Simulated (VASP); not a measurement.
# TaN (P6_3/mmc) in VASP: further runs

TaN is run at these levels: PBE; tasks: single point, relaxation of shape and atoms at fixed volume.

Everything below comes from runs of VASP 6.6.1. Logs are shortened: lines on timing, memory, paths and dates and some standing lists are left out, and cuts for length are marked.

## 1. The cell of the first run

It takes space group P6_3/mmc (No. 194, hexagonal). The conventional cell has a = 2.917 Å, b = 2.917 Å, c = 5.915 Å, α = 90.00°, β = 90.00°, γ = 120.00°. Within 3.0 Å of Ta (site symmetry -3m) lie 6 N at 2.24 Å and 8 Ta at 2.92 to 2.96 Å. N (site symmetry -6m2) has 6 Ta at 2.24 Å and 6 N at 2.92 Å within 3.0 Å.

## 2. Single point, PBE

INCAR reads:

```
SYSTEM = TaN
PREC = Accurate
ENCUT = 700
EDIFF = 1E-6
ISMEAR = 0
SIGMA = 0.1
LREAL = .FALSE.
LASPH = .TRUE.
NELM = 120
ALGO = Normal
ISIF = 2
LWAVE = .FALSE.
LCHARG = .FALSE.
GGA = PE
NBANDS = 26
GGA_COMPAT = .FALSE.
```

KPOINTS reads:

```
Automatic mesh
0
G
  18 18 8
  0 0 0
```

POSCAR reads:

```
TaN
1.0
    2.9171232581      0.0000000000      0.0000000000
   -1.4585616291      2.5263028475      0.0000000000
    0.0000000000      0.0000000000      5.9149681250
Ta N
2 2
Direct
    0.0000000000      0.0000000000      0.0000000000
    0.0000000000      0.0000000000      0.5000000000
    0.3333333333      0.6666666667      0.2500000000
    0.6666666667      0.3333333333      0.7500000000
```

Potentials or basis: VASP PAW PBE potentials, release 64 (Ta_sv_GW, N).

On the command line:

```bash
cat potpaw_PBE.64/Ta_sv_GW/POTCAR potpaw_PBE.64/N/POTCAR > POTCAR
mpirun -np 1 vasp_std > vasp.out
```

OUTCAR:

```text
SYSTEM = TaN
   PREC = Accurate
   ENCUT = 700
   EDIFF = 1E-6
   ISMEAR = 0
   LREAL = .FALSE.
   LASPH = .TRUE.
   NELM = 120
   ISIF = 2
   GGA = PE

 ion  position               nearest neighbor table
   1  0.000  0.000  0.000-   3 2.24   4 2.24   4 2.24   3 2.24   4 2.24   3 2.24   2 2.96   2 2.96

   2  0.000  0.000  0.500-   3 2.24   4 2.24   4 2.24   3 2.24   4 2.24   3 2.24   1 2.96   1 2.96

   3  0.333  0.667  0.250-   1 2.24   2 2.24   1 2.24   2 2.24   1 2.24   2 2.24
   4  0.667  0.333  0.750-   1 2.24   2 2.24   1 2.24   2 2.24   1 2.24   2 2.24

  LATTYP: Found a hexagonal cell.
 ALAT       =     2.9171232581
 C/A-ratio  =     2.0276716483

  Lattice vectors:

 A1 = (   2.9171232581,   0.0000000000,   0.0000000000)
 A2 = (  -1.4585616291,   2.5263028475,   0.0000000000)
 A3 = (   0.0000000000,   0.0000000000,   5.9149681250)

Analysis of symmetry for initial positions (statically):
=====================================================================
 Subroutine PRICEL returns:
 Original cell was already a primitive cell.

 Routine SETGRP: Setting up the symmetry group for a
 hexagonal supercell.

 Subroutine GETGRP returns: Found 24 space group operations
 (whereof 12 operations were pure point group operations)
 out of a pool of 24 trial point group operations.

The static configuration has the point symmetry D_3d.
 The point group associated with its full space group is D_6h.

Analysis of symmetry for dynamics (positions and initial velocities):
=====================================================================
 Subroutine PRICEL returns:
 Original cell was already a primitive cell.

 Routine SETGRP: Setting up the symmetry group for a
 hexagonal supercell.

 Subroutine GETGRP returns: Found 24 space group operations
 (whereof 12 operations were pure point group operations)
 out of a pool of 24 trial point group operations.

The dynamic configuration has the point symmetry D_3d.
 The point group associated with its full space group is D_6h.

 Subroutine INISYM returns: Found 24 space group operations
 (whereof 12 operations are pure point group operations),
 and found     1 'primitive' translations

----------------------------------------------------------------------------------------

                                     Primitive cell

  volume of cell :      43.5906

  direct lattice vectors                    reciprocal lattice vectors
     2.917123258  0.000000000  0.000000000     0.342803478  0.197917681  0.000000000
    -1.458561629  2.526302847  0.000000000     0.000000000  0.395835361  0.000000000
[... 86 lines left out ...]
   LASPH  =      T    aspherical Exc in radial PAW
   ENCUT  =  700.0 eV  51.45 Ry    7.17 a.u.   6.29  6.29 12.76*2*pi/ulx,y,z
   NELM   =    120;   NELMIN=  2; NELMDL= -5     # of ELM steps
   EDIFF  = 0.1E-05   stopping-criterion for ELM
   LREAL  =      F    real-space projection
   EDIFFG = 0.1E-04   stopping-criterion for IOM
   NSW    =      0    number of steps for IOM
   IBRION =     -1    ionic relax: 0-MD 1-quasi-New 2-CG
   NFREE  =      0    steps in history (QN), initial steepest desc. (CG)
   ISIF   =      2    stress and relaxation
   ISYM   =      2    0-nonsym 1-usesym 2-fastsym
   POTIM  = 0.5000    time-step for ionic-motion
   TEBEG  =    0.0;   TEEND  =   0.0 temperature during run
   PSTRESS=    0.0 pullay stress
   NELECT =      36.0000    total number of electrons
   NUPDOWN=      -1.0000    fix difference up-down
   EMIN   =  10.00;   EMAX   =-10.00  energy-range for DOS
   EFERMI =   0.00;   METHOD = LEGACY
   ISMEAR =     0;   SIGMA  =   0.10  broadening in eV -4-tet -1-fermi 0-gaus
   EFERMI_NEDOS =   21; number of points for ismear=-14 and -15
   IALGO  =     38    algorithm
   IMIX   =      4    mixing-type and parameters
     AMIX     =   0.40;   BMIX     =  1.00
     AMIX_MAG =   1.60;   BMIX_MAG =  1.00
  volume/ion in A,a.u.               =      10.90        73.54
  Fermi-wavevector in a.u.,A,eV,Ry     =   1.535954  2.902532 32.098237  2.359154
  Thomas-Fermi vector in A             =   2.642670
   LORBIT       =      0    0 simple, 1 ext, 2 COOP (PROOUT), +10 PAW based schemes
   GGA     = PE    functional components
   LHFCALC =     F    Hartree Fock is set to
   AEXX    =    0.0000 exact exchange contribution
   IVDW    =     0    specifies the selected vdW correction
   LEPSILON=     F    determine dielectric tensor
   LRPA    =     F    only Hartree local field effects (RPA)
 non-spin polarized calculation
 Gauss-broadening in eV      SIGMA  =   0.10
  energy-cutoff  :      700.00
  volume of cell :       43.59
 maximum number of plane-waves:      1874
 NGX is ok and might be reduce to    28

 number of electron      36.0000002 magnetization

 Free energy of the ion-electron system (eV)
  ---------------------------------------------------
  ext. energy  EPLUGINS =         0.00000000
  ---------------------------------------------------
  free energy    TOTEN  =       -49.08073727 eV

  energy without entropy =      -49.07515004  energy(sigma->0) =      -49.07794365

 E-fermi :  12.3077     XC(G=0): -13.6216

 val. band max:       12.3055079131   @ k =   0.1667   0.1667   0.5000
 cond. band min:      12.3095384909   @ k =   0.3333   0.2778   0.1250
 fundamental gap:      0.0040305778
 Fermi energy:        12.3076861191

 k-point     1 :       0.0000    0.0000    0.0000
  band No.  band energies     occupation
      1     -56.2676      2.00000
      2     -56.2314      2.00000
      3     -23.2897      2.00000
      4     -22.5414      2.00000
      5     -22.2855      2.00000
      6     -22.2855      2.00000
[... 685 lines left out ...]
     25      18.8848      0.00000
     26      19.8798      0.00000

 [... further k-points ...]
[... 5 lines left out ...]
  --------------------------------------------------------------------------------------
  -------------------------------------------------------------------------------------
  Total       -0.0385277     -0.0385277     -0.0134141      0.0000000      0.0000000      0.0000000
  in kB       -1.4160890     -1.4160890     -0.4930356      0.0000000      0.0000000      0.0000000
  external PRESSURE =      -1.1084045 kB  Pullay stress =       0.0000000 kB

 VOLUME and BASIS-vectors are now :
 -----------------------------------------------------------------------------
  energy-cutoff  :      700.00
  volume of cell :       43.59
      direct lattice vectors                 reciprocal lattice vectors
     2.917123258  0.000000000  0.000000000     0.342803478  0.197917681  0.000000000
    -1.458561629  2.526302847  0.000000000     0.000000000  0.395835361  0.000000000
     0.000000000  0.000000000  5.914968125     0.000000000  0.000000000  0.169062619

 POSITION                                       TOTAL-FORCE (eV/Angst)
 -----------------------------------------------------------------------------------
      0.00000      0.00000      0.00000         0.000000      0.000000      0.000000
      0.00000      0.00000      2.95748         0.000000      0.000000      0.000000
     -0.00000      1.68420      1.47874        -0.000000      0.000000     -0.000000
      1.45856      0.84210      4.43623         0.000000      0.000000      0.000000
 -----------------------------------------------------------------------------------
    total drift:                                0.000000     -0.000000      0.000000

  FREE ENERGIE OF THE ION-ELECTRON SYSTEM (eV)
  ---------------------------------------------------
  free  energy   TOTEN  =       -49.0807372664 eV

  energy  without entropy=      -49.0751500431  energy(sigma->0) =      -49.07794365
```

OSZICAR:

```text
N       E                     dE             d eps       ncg     rms          rms(c)
DAV:   1     0.324149526344E+03    0.32415E+03   -0.26344E+04  9620   0.180E+03
[... 11 lines left out ...]
DAV:  13    -0.490807406328E+02    0.55993E-02   -0.16142E-02 12700   0.862E-01    0.387E+00
DAV:  14    -0.490807411578E+02   -0.52498E-06   -0.10665E-03 12226   0.224E-01    0.462E+00
DAV:  15    -0.490807675368E+02   -0.26379E-04   -0.32432E-04 12368   0.113E-01    0.965E-01
DAV:  16    -0.490807560769E+02    0.11460E-04   -0.32058E-05 11704   0.459E-02    0.236E-01
DAV:  17    -0.490807371806E+02    0.18896E-04   -0.55680E-05 12022   0.444E-02    0.222E-01
DAV:  18    -0.490807382067E+02   -0.10261E-05   -0.10741E-05 12624   0.220E-02    0.913E-02
DAV:  19    -0.490807372664E+02    0.94032E-06   -0.23485E-06  8576   0.998E-03
   1 F= -.49080737E+02 E0= -.49077944E+02  d E =-.558722E-02
```

It took 3.3 min on 1 thread of AMD EPYC 9R45 (Zen 5), shared host; peak memory 0.39 GiB.

Results:

```
Free energy            : -49.0807 eV
Pressure               : -0.1 GPa
Band gap on the k mesh : zero (bands 18 and 19 overlap by 0.98 eV)
```

Levels at points of the mesh, in eV from the Fermi level:
| k point | band 16 | band 17 | band 18 | band 19 | band 20 | band 21 |
| --- | --- | --- | --- | --- | --- | --- |
| (0.00, 0.00, 0.00) | -1.99 | -1.99 | -0.22 | -0.22 | 0.57 | 0.57 |
| (0.50, 0.00, 0.00) | -3.70 | -2.80 | -2.13 | 2.85 | 3.96 | 4.84 |
| (0.00, 0.00, 0.50) | -3.85 | -0.67 | -0.67 | 0.99 | 0.99 | 0.99 |
| (0.50, 0.00, 0.50) | -4.33 | -2.20 | -2.20 | 3.89 | 3.89 | 4.76 |

Caveat: spin-orbit coupling is left out, which moves the levels of the heavy elements.

## 3. Relaxation of shape and atoms at fixed volume, PBE (11.99 Å³/atom)

This run uses another cell than the first one, of 11.99 Å³/atom.

INCAR reads:

```
SYSTEM = TaN
PREC = Accurate
ENCUT = 600
EDIFF = 1E-6
ISMEAR = 0
SIGMA = 0.1
LREAL = .FALSE.
LASPH = .TRUE.
NELM = 100
ALGO = Normal
ISIF = 4
LWAVE = .FALSE.
LCHARG = .FALSE.
GGA = PE
IBRION = 2
NSW = 50
EDIFFG = -0.01
```

KPOINTS is that of step 2.

POSCAR reads:

```
TaN
1.0
    3.0155366774      0.0000000000      0.0000000000
   -1.5077683387      2.6115313687      0.0000000000
    0.0000000000      0.0000000000      6.0887118774
Ta N
2 2
Direct
    0.0000000000      0.0000000000      0.0000000000
    0.0000000000      0.0000000000      0.5000000000
    0.3333333333      0.6666666667      0.2500000000
    0.6666666667      0.3333333333      0.7500000000
```

Potentials or basis: VASP PAW PBE potentials, release 64 (Ta_pv, N).

On the command line:

```bash
cat potpaw_PBE.64/Ta_pv/POTCAR potpaw_PBE.64/N/POTCAR > POTCAR
mpirun -np 1 vasp_std > vasp.out
```

OUTCAR:

```text
SYSTEM = TaN
   PREC = Accurate
   ENCUT = 600
   EDIFF = 1E-6
   ISMEAR = 0
   LREAL = .FALSE.
   LASPH = .TRUE.
   NELM = 100
   ISIF = 4
   GGA = PE
   IBRION = 2
   NSW = 50
   EDIFFG = -0.01

 ion  position               nearest neighbor table
   1  0.000  0.000  0.000-   3 2.31   4 2.31   4 2.31   3 2.31   4 2.31   3 2.31   2 3.04   2 3.04

   2  0.000  0.000  0.500-   3 2.31   4 2.31   4 2.31   3 2.31   4 2.31   3 2.31   1 3.04   1 3.04

   3  0.333  0.667  0.250-   1 2.31   2 2.31   1 2.31   2 2.31   1 2.31   2 2.31
   4  0.667  0.333  0.750-   1 2.31   2 2.31   1 2.31   2 2.31   1 2.31   2 2.31

  LATTYP: Found a hexagonal cell.
 ALAT       =     3.0155366774
 C/A-ratio  =     2.0191138523

  Lattice vectors:

 A1 = (   3.0155366774,   0.0000000000,   0.0000000000)
 A2 = (  -1.5077683387,   2.6115313687,   0.0000000000)
 A3 = (   0.0000000000,   0.0000000000,   6.0887118774)
[... 178 lines left out ...]
  ext. energy  EPLUGINS =         0.00000000
  ---------------------------------------------------
  free energy    TOTEN  =       -43.67761817 eV

  energy without entropy =      -43.67136773  energy(sigma->0) =      -43.67449295

------------------------ aborting loop because EDIFF is reached ----------------------------------------

  FORCE on cell =-STRESS in cart. coord.  units (eV):
  Direction    XX          YY          ZZ          XY          YZ          ZX
  --------------------------------------------------------------------------------------
  -------------------------------------------------------------------------------------
  Total       -7.3448118     -7.3448118     -7.7077646      0.0000000     -0.0000000      0.0000000
  in kB     -245.4177488   -245.4177488   -257.5453643      0.0000000     -0.0000000      0.0000000
  external PRESSURE =    -249.4602873 kB  Pullay stress =       0.0000000 kB
[... 63 lines left out ...]
--------------------------------------- Ionic step        3  -------------------------------------------

 number of electron      32.0000000 magnetization

 Free energy of the ion-electron system (eV)
  ---------------------------------------------------
  ext. energy  EPLUGINS =         0.00000000
  ---------------------------------------------------
  free energy    TOTEN  =       -43.67791778 eV

  energy without entropy =      -43.67158844  energy(sigma->0) =      -43.67475311

 E-fermi :   7.2010     XC(G=0): -12.7697

 val. band max:        7.1948935712   @ k =   0.2222   0.1667   0.3750
 cond. band min:       7.2040539832   @ k =   0.1111   0.0000   0.2500
 fundamental gap:      0.0091604120
 Fermi energy:         7.2009535005

 k-point     1 :       0.0000    0.0000    0.0000
  band No.  band energies     occupation
      1     -28.4474      2.00000
      2     -27.9071      2.00000
      3     -27.7238      2.00000
      4     -27.7238      2.00000
      5     -27.6797      2.00000
      6     -27.6797      2.00000
[... 541 lines left out ...]
     19      10.7870      0.00000
     20      11.2899      0.00000

 [... further k-points ...]
[... 5 lines left out ...]
  --------------------------------------------------------------------------------------
  -------------------------------------------------------------------------------------
  Total       -7.4463866     -7.4463866     -7.4503424     -0.0000000      0.0000000      0.0000000
  in kB     -248.8117454   -248.8117454   -248.9439242     -0.0000000      0.0000000      0.0000000
  external PRESSURE =    -248.8558050 kB  Pullay stress =       0.0000000 kB
[... 19 lines left out ...]
  FREE ENERGIE OF THE ION-ELECTRON SYSTEM (eV)
  ---------------------------------------------------
  free  energy   TOTEN  =       -43.6779177793 eV

  energy  without entropy=      -43.6715884378  energy(sigma->0) =      -43.67475311

 reached required accuracy - stopping structural energy minimisation
```

Wall time 6.2 min (1 thread of Intel Xeon 8259CL, shared host); peak memory 0.33 GiB.

Results:

| Quantity | Value |
| --- | --- |
| Free energy | -43.6779 eV |
| Energy gained by relaxing | 0.1 meV/atom |
| Ionic steps | 3 |
| Pressure after relaxing | -24.9 GPa |
| Band gap on the k mesh | zero (bands 16 and 17 overlap by 0.84 eV) |

The path:
```csv
step,energy change (eV),largest force (eV/Å),pressure (GPa),volume (Å³)
1,0.0000,0.0000,-24.95,47.95
2,-0.0001,0.0000,-24.84,47.95
3,-0.0003,0.0000,-24.89,47.95
```

Final structure:
```
Ta N
1.0
     3.01800    0.00000    0.00000
    -1.50900    2.61367    0.00000
     0.00000    0.00000    6.07876
Ta N
2 2
Direct
  0.00000 0.00000 0.00000
  0.00000 0.00000 0.50000
  0.33333 0.66667 0.25000
  0.66667 0.33333 0.75000
```

Levels at points of the mesh, in eV from the Fermi level:
| k point | band 14 | band 15 | band 16 | band 17 | band 18 | band 19 |
| --- | --- | --- | --- | --- | --- | --- |
| (0.00, 0.00, 0.00) | -1.88 | -1.88 | -0.20 | -0.20 | 0.47 | 0.47 |
| (0.50, 0.00, 0.00) | -3.29 | -2.68 | -1.85 | 2.51 | 3.25 | 4.15 |
| (0.00, 0.00, 0.50) | -3.57 | -0.56 | -0.56 | 0.85 | 0.85 | 0.85 |
| (0.50, 0.00, 0.50) | -4.02 | -1.99 | -1.99 | 3.38 | 3.38 | 4.13 |

Caveat: spin-orbit coupling is left out, which moves the levels of the heavy elements.

[end of part 1 of 2]
